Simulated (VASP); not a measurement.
# MoW3: single point with PBE

The system is MoW3.

```
Mo W
1.0
     0.00000    3.20947    3.20947
     3.20947    0.00000    3.20947
     3.20947    3.20947    0.00000
Mo W
1 3
Direct
  0.00000 0.00000 0.00000
  0.75000 0.75000 0.75000
  0.50000 0.50000 0.50000
  0.25000 0.25000 0.25000
```

```json
{
 "Program": "VASP 6.6.1",
 "Task": "single point",
 "Functional": "PBE",
 "Potentials or basis": "VASP PAW PBE potentials, release 64 (Mo_sv, W_sv)",
 "Cutoff": "500 eV",
 "k mesh": "10 × 10 × 10",
 "Occupations": "gaussian, width 0.1 eV",
 "Spin": "no spin polarisation"
}
```

```yaml
Pressure: -7.8 GPa
Band_gap_on_the_k_mesh: zero (bands 28 and 29 overlap by 0.60 eV)
```

Levels at points of the mesh, in eV from the Fermi level:
```
           k point  band 25  band 26  band 27  band 28  band 29  band 30  band 31  band 32
(0.00, 0.00, 0.00)    -2.74    -1.20    -1.20    -1.20     1.87     1.87     2.80     2.80
(0.50, 0.00, 0.00)    -2.76    -2.76    -2.71    -2.71     1.81     1.81     2.25     2.25
(0.50, 0.50, 0.00)    -0.61    -0.61    -0.46    -0.46     0.76     0.76     0.98     1.30
```

Run time: 78 s on 1 thread of Intel Xeon 8481C (shared host), peak memory 0.26 GiB.

Caveat: the cell stands under tension; spin-orbit coupling is left out, which moves the levels of the heavy elements.
